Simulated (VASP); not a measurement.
Here is a VASP 6.6.1 calculation.

POSCAR

```
ScAl2
1.0
    0.0000000000      3.8026709765      3.8026709765
    3.8026709765      0.0000000000      3.8026709765
    3.8026709765      3.8026709765      0.0000000000
Sc Al
2 4
Direct
    0.5000000000      0.5000000000      0.5000000000
    0.7500000000      0.7500000000      0.7500000000
    0.1250000000      0.1250000000      0.1250000000
    0.6250000000      0.1250000000      0.1250000000
    0.1250000000      0.6250000000      0.1250000000
    0.1250000000      0.1250000000      0.6250000000
```

Contents of INCAR.step1:

```
ALGO = Normal
EDIFF = 1E-5
ENCUT = 550
GGA = PE
GGA_COMPAT = False
ISMEAR = 0
LASPH = True
LCHARG = False
LREAL = False
LWAVE = True
NBANDS = 26
NELM = 120
PREC = Accurate
SIGMA = 0.1
```

The input INCAR.step2:

```
ALGO = Normal
EDIFF = 1E-6
ENCUT = 550
GGA_COMPAT = False
ISIF = 2
ISMEAR = 0
ISTART = 1
LASPH = True
LCHARG = False
LMIXTAU = True
LREAL = False
LWAVE = False
METAGGA = R2SCAN
NBANDS = 26
NELM = 120
PREC = Accurate
SIGMA = 0.1
```

KPOINTS

```
k-points
0
Gamma
  5 5 5
```

Potentials or basis: VASP PAW PBE potentials, release 64 (Sc_sv, Al).

The run is started by

```console
$ cat potpaw_PBE.64/Sc_sv/POTCAR potpaw_PBE.64/Al/POTCAR > POTCAR
$ cp INCAR.step1 INCAR
$ mpirun -np 1 vasp_std > vasp.out
$ cp INCAR.step2 INCAR
$ mpirun -np 1 vasp_std > vasp.out
```

Question: Predict the pressure.

Answer: -1.8 GPa.

Question: Estimate the band gap on the k mesh.

Answer: Zero (bands 17 and 18 overlap by 2.25 eV).

Caveat: the PAW data sets were made with another functional, which shifts forces and pressure a little.

Run time: the r2SCAN single point behind this (6 atoms in its input) took 3.9 min on one MPI rank of Intel Xeon 8481C. The host was shared with other jobs, which can slow a run.
